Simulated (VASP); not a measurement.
# BN (P6_3mc) in VASP: dielectric tensor with LDA

Aim: the dielectric tensor of BN with LDA.

Program: VASP 6.6.1. These are calculated values, not measurements. Logs are shortened: lines on timing, memory, paths and dates and some standing lists are left out, and cuts for length are marked.

**1. The cell of the first run**

The structure is hexagonal, space group P6_3mc (No. 186). Conventional cell: a = 2.523 Å, b = 2.523 Å, c = 4.174 Å, α = 90.00°, β = 90.00°, γ = 120.00°. B (site symmetry 3m) has 4 N at 1.55 to 1.56 Å within 2.1 Å. Within 2.1 Å of N (site symmetry 3m) lie 4 B at 1.55 to 1.56 Å.

**2. Dielectric tensor, LDA**

INCAR reads:

```
SYSTEM = BN
PREC = Accurate
ENCUT = 520
EDIFF = 1E-8
ISMEAR = 0
SIGMA = 0.01
LREAL = .False.
LASPH = .True.
NELM = 120
ALGO = Normal
ISIF = 2
LWAVE = .False.
LCHARG = .False.
LEPSILON = .True.
GGA_COMPAT = .False.
```

KPOINTS reads:

```
regular mesh
0
Gamma
  12 12 6
  0 0 0
```

POSCAR reads:

```
BN
1.0
    2.5226838127      0.0000000000      0.0000000000
   -1.2613419063      2.1847082675      0.0000000000
    0.0000000000      0.0000000000      4.1743408186
B N
2 2
Direct
    0.3333333333      0.6666666667     -0.0002028328
    0.6666666667      0.3333333333      0.4997971672
    0.3333333333      0.6666666667      0.3742028328
    0.6666666667      0.3333333333      0.8742028328
```

Potentials or basis: VASP PAW LDA potentials, release 64 (B, N).

On the command line:

```bash
$ cat potpaw_LDA.64/B/POTCAR potpaw_LDA.64/N/POTCAR > POTCAR
$ mpirun -np 1 vasp_std > vasp.out
```

OUTCAR:

```text
SYSTEM = BN
   PREC = Accurate
   ENCUT = 520
   EDIFF = 1E-8
   ISMEAR = 0
   LREAL = .False.
   LASPH = .True.
   NELM = 120
   ISIF = 2
   LEPSILON = .True.

 ion  position               nearest neighbor table
   1  0.333  0.667  1.000-   4 1.55   4 1.55   4 1.55   3 1.56
   2  0.667  0.333  0.500-   3 1.55   3 1.55   3 1.55   4 1.56
   3  0.333  0.667  0.374-   2 1.55   2 1.55   2 1.55   1 1.56
   4  0.667  0.333  0.874-   1 1.55   1 1.55   1 1.55   2 1.56

  LATTYP: Found a hexagonal cell.
 ALAT       =     2.5226838127
 C/A-ratio  =     1.6547221644

  Lattice vectors:

 A1 = (   2.5226838127,   0.0000000000,   0.0000000000)
 A2 = (  -1.2613419063,   2.1847082675,   0.0000000000)
 A3 = (   0.0000000000,   0.0000000000,   4.1743408186)

Analysis of symmetry for initial positions (statically):
=====================================================================
 Subroutine PRICEL returns:
 Original cell was already a primitive cell.

 Routine SETGRP: Setting up the symmetry group for a
 hexagonal supercell.

 Subroutine GETGRP returns: Found 12 space group operations
 (whereof  6 operations were pure point group operations)
 out of a pool of 24 trial point group operations.

The static configuration has the point symmetry C_3v.
 The point group associated with its full space group is C_6v.

Analysis of symmetry for dynamics (positions and initial velocities):
=====================================================================
 Subroutine PRICEL returns:
 Original cell was already a primitive cell.

 Routine SETGRP: Setting up the symmetry group for a
 hexagonal supercell.

 Subroutine GETGRP returns: Found 12 space group operations
 (whereof  6 operations were pure point group operations)
 out of a pool of 24 trial point group operations.

The dynamic configuration has the point symmetry C_3v.
 The point group associated with its full space group is C_6v.

 Subroutine INISYM returns: Found 12 space group operations
 (whereof  6 operations are pure point group operations),
 and found     1 'primitive' translations

----------------------------------------------------------------------------------------

                                     Primitive cell

  volume of cell :      23.0062

  direct lattice vectors                    reciprocal lattice vectors
     2.522683813  0.000000000  0.000000000     0.396403225  0.228863509  0.000000000
    -1.261341906  2.184708268  0.000000000     0.000000000  0.457727018  0.000000000
     0.000000000  0.000000000  4.174340819     0.000000000  0.000000000  0.239558781

  length of vectors
     2.522683813  2.522683813  4.174340819     0.457727018  0.457727018  0.239558781

  position of ions in fractional coordinates (direct lattice)
     0.333333333  0.666666667  0.999797167
     0.666666667  0.333333333  0.499797167
     0.333333333  0.666666667  0.374202833
     0.666666667  0.333333333  0.874202833

  ion indices of the primitive-cell ions
   primitive index   ion index
                 1           1
                 2           2
                 3           3
                 4           4

----------------------------------------------------------------------------------------

 KPOINTS: regular mesh

Automatic generation of k-mesh.
 Grid dimensions read from file:
 generate k-points for:   12   12    6

 Generating k-lattice:

  Cartesian coordinates                     Fractional coordinates (reciprocal lattice)
     0.033033602  0.019071959  0.000000000     0.083333333  0.000000000  0.000000000
     0.000000000  0.038143918  0.000000000     0.000000000  0.083333333  0.000000000
     0.000000000  0.000000000  0.039926464     0.000000000  0.000000000  0.166666667

  Length of vectors
     0.038143918  0.038143918  0.039926464

  Shift w.r.t. Gamma in fractional coordinates (k-lattice)
     0.000000000  0.000000000  0.000000000

 Subroutine IBZKPT returns following result:
 ===========================================

 Found     76 irreducible k-points:

 Following reciprocal coordinates:
            Coordinates               Weight
  0.000000  0.000000  0.000000      1.000000
  0.083333  0.000000  0.000000      6.000000
  0.166667  0.000000  0.000000      6.000000
  0.250000  0.000000  0.000000      6.000000
  0.333333 -0.000000  0.000000      6.000000
  0.416667 -0.000000  0.000000      6.000000
[... 16 lines left out ...]
  0.250000  0.000000  0.166667     12.000000
  0.333333 -0.000000  0.166667     12.000000
 [... further k-points ...]
[... 28 lines left out ...]
   PSTRESS=    0.0 pullay stress
   NELECT =      16.0000    total number of electrons
   NUPDOWN=      -1.0000    fix difference up-down
   EMIN   =  10.00;   EMAX   =-10.00  energy-range for DOS
   EFERMI =   0.00;   METHOD = LEGACY
   ISMEAR =     0;   SIGMA  =   0.01  broadening in eV -4-tet -1-fermi 0-gaus
   EFERMI_NEDOS =   21; number of points for ismear=-14 and -15
   IALGO  =     38    algorithm
   IMIX   =      4    mixing-type and parameters
     AMIX     =   0.40;   BMIX     =  1.00
     AMIX_MAG =   1.60;   BMIX_MAG =  1.00
  volume/ion in A,a.u.               =       5.75        38.81
  Fermi-wavevector in a.u.,A,eV,Ry     =   1.450441  2.740936 28.623656  2.103779
  Thomas-Fermi vector in A             =   2.568053
   LORBIT       =      0    0 simple, 1 ext, 2 COOP (PROOUT), +10 PAW based schemes
   GGA     = CA    functional components
   LHFCALC =     F    Hartree Fock is set to
   AEXX    =    0.0000 exact exchange contribution
   IVDW    =     0    specifies the selected vdW correction
   LEPSILON=     T    determine dielectric tensor
   LRPA    =     F    only Hartree local field effects (RPA)
 non-spin polarized calculation
 Gauss-broadening in eV      SIGMA  =   0.01
  energy-cutoff  :      520.00
  volume of cell :       23.01
 maximum number of plane-waves:       640
 NGX is ok and might be reduce to    20

--------------------------------------- Ionic step        1  -------------------------------------------

 number of electron      16.0000001 magnetization

 E-fermi :   7.9589     XC(G=0): -13.2247

 val. band max:        7.8927894386   @ k =   0.0000   0.0000   0.0000
 cond. band min:      12.7962265090   @ k =   0.3333   0.3333   0.0000
 fundamental gap:      4.9034370705
 Fermi energy:         7.9588664057

 k-point     1 :       0.0000    0.0000    0.0000
  band No.  band energies     occupation
      1     -12.6677      2.00000
      2      -8.3280      2.00000
      3      -3.3156      2.00000
      4       5.7034      2.00000
      5       5.7034      2.00000
      6       7.5966      2.00000
      7       7.8928      2.00000
      8       7.8928      2.00000
      9      16.2361      0.00000
     10      16.2361      0.00000
     11      16.5205      0.00000
     12      17.8306      0.00000
[... 331 lines left out ...]
 k-point    24 :       0.3333   -0.0000    0.1667
  band No.  band energies     occupation
      1     -10.1469      2.00000
      2      -7.2478      2.00000
      3      -1.1262      2.00000
      4       0.3548      2.00000
      5       1.8505      2.00000
      6       3.4588      2.00000
      7       5.3050      2.00000
      8       5.9253      2.00000
      9      14.7747      0.00000
     10      16.2155      0.00000
     11      18.8401      0.00000
     12      19.0268      0.00000

 [... further k-points ...]

  FORCE on cell =-STRESS in cart. coord.  units (eV):
  Direction    XX          YY          ZZ          XY          YZ          ZX
  --------------------------------------------------------------------------------------
  -------------------------------------------------------------------------------------
  Total        0.1774031      0.1774031      0.1724510      0.0000000      0.0000000      0.0000000
  in kB       12.3545727     12.3545727     12.0096966      0.0000000      0.0000000      0.0000000
  external PRESSURE =      12.2396140 kB  Pullay stress =       0.0000000 kB

 VOLUME and BASIS-vectors are now :
 -----------------------------------------------------------------------------
  energy-cutoff  :      520.00
  volume of cell :       23.01
      direct lattice vectors                 reciprocal lattice vectors
     2.522683813  0.000000000  0.000000000     0.396403225  0.228863509  0.000000000
    -1.261341906  2.184708268  0.000000000     0.000000000  0.457727018  0.000000000
     0.000000000  0.000000000  4.174340819     0.000000000  0.000000000  0.239558781

 POSITION                                       TOTAL-FORCE (eV/Angst)
 -----------------------------------------------------------------------------------
     -0.00000      1.45647      4.17349         0.000000      0.000000      0.003097
      1.26134      0.72824      2.08632        -0.000000     -0.000000      0.003097
     -0.00000      1.45647      1.56205         0.000000     -0.000000     -0.003097
      1.26134      0.72824      3.64922        -0.000000      0.000000     -0.003097
 -----------------------------------------------------------------------------------
    total drift:                               -0.000000      0.000000     -0.000073

  FREE ENERGIE OF THE ION-ELECTRON SYSTEM (eV)
  ---------------------------------------------------
  free  energy   TOTEN  =       -38.7554166241 eV

  energy  without entropy=      -38.7554166241  energy(sigma->0) =      -38.75541662

 HEAD OF MICROSCOPIC STATIC DIELECTRIC TENSOR (INDEPENDENT PARTICLE, excluding Hartree and local field effects)
 ------------------------------------------------------
           4.683411     0.000000     0.000000
           0.000000     4.683411    -0.000000
           0.000000     0.000000     4.833921
 ------------------------------------------------------

 Free energy of the ion-electron system (eV)
  ---------------------------------------------------
  ---------------------------------------------------
  free energy    TOTEN  =        -0.23741069 eV

  energy without entropy =       -0.23741069

------------------------ aborting loop because EDIFF is reached ----------------------------------------

--------------------------------------- Ionic step        2  -------------------------------------------

------------------------ aborting loop because EDIFF is reached ----------------------------------------

--------------------------------------- Ionic step        3  -------------------------------------------

 Free energy of the ion-electron system (eV)
  ---------------------------------------------------
  ---------------------------------------------------
  free energy    TOTEN  =        -0.24769792 eV

  energy without entropy =       -0.24769792

------------------------ aborting loop because EDIFF is reached ----------------------------------------

 PIEZOELECTRIC TENSOR FIELD DIRECTION 3  (e Angst)
 -----------------------------------------------------------------------------
     0.72961  0.00000  0.00000           (  0.01410  0.00000  0.00000)
     0.00000  0.72961  0.00000           (  0.00000  0.01410  0.00000)
     0.00000  0.00000 -1.50563           (  0.00000  0.00000 -0.02411)

 PIEZOELECTRIC TENSOR FIELD DIRECTION 3  (C/m^2)
 -----------------------------------------------------------------------------
     0.50811  0.00000  0.00000
     0.00000  0.50811  0.00000
     0.00000  0.00000 -1.04854

 MACROSCOPIC STATIC DIELECTRIC TENSOR (including local field effects in DFT)
 ------------------------------------------------------
           4.524459     0.000000    -0.000000
           0.000000     4.524459    -0.000000
           0.000000     0.000000     4.678226
 ------------------------------------------------------

 PIEZOELECTRIC TENSOR (including local field effects)  for field in x, y, z        (e  Angst)
          XX          YY          ZZ          XY          YZ          ZX
  --------------------------------------------------------------------------------
  x    -0.00000     0.00000     0.00000     0.00000     0.00000     0.88613
  y    -0.00000     0.00000     0.00000     0.00000     0.88613     0.00000
  z     0.72961     0.72961    -1.50563     0.00000     0.00000     0.00000

 PIEZOELECTRIC TENSOR (including local field effects)  for field in x, y, z        (C/m^2)
          XX          YY          ZZ          XY          YZ          ZX
  --------------------------------------------------------------------------------
  x    -0.00000     0.00000     0.00000     0.00000     0.00000     0.61711
  y    -0.00000     0.00000     0.00000     0.00000     0.61711     0.00000
  z     0.50811     0.50811    -1.04854     0.00000     0.00000     0.00000

 BORN EFFECTIVE CHARGES (including local field effects) (in |e|, cummulative output)
 ---------------------------------------------------------------------------------
 ion    1
    1     1.80851     0.00000     0.00000
    2     0.00000     1.80851    -0.00000
    3     0.00000     0.00000     1.90341
 ion    2
    1     1.80851     0.00000    -0.00000
    2     0.00000     1.80851     0.00000
    3    -0.00000     0.00000     1.90341
 ion    3
    1    -1.80851    -0.00000     0.00000
    2    -0.00000    -1.80851     0.00000
    3    -0.00000    -0.00000    -1.90341
 ion    4
    1    -1.80851    -0.00000     0.00000
    2    -0.00000    -1.80851     0.00000
    3     0.00000     0.00000    -1.90341
```

It took 3 min on 1 thread of Intel Xeon 8481C, shared host; peak memory 0.27 GiB.

What came out:

```
Band gap on the k mesh                  : 4.90 eV (least direct gap 8.28 eV)
Electronic dielectric tensor (diagonal) : 4.52, 4.52, 4.68
Born charges (mean of the diagonal)     : B +1.84; N -1.84 e
```

Electronic dielectric tensor:
```
4.52 0.00 0.00
0.00 4.52 0.00
0.00 0.00 4.68
```

Born effective charge tensors (e):
atom 1, B
```
1.81 0.00 0.00
0.00 1.81 0.00
0.00 0.00 1.90
```
atom 2, B
```
1.81 0.00 0.00
0.00 1.81 0.00
0.00 0.00 1.90
```
atom 3, N
```
-1.81  0.00  0.00
 0.00 -1.81  0.00
 0.00  0.00 -1.90
```
atom 4, N
```
-1.81  0.00  0.00
 0.00 -1.81  0.00
 0.00  0.00 -1.90
```

A k mesh can miss the band edges.
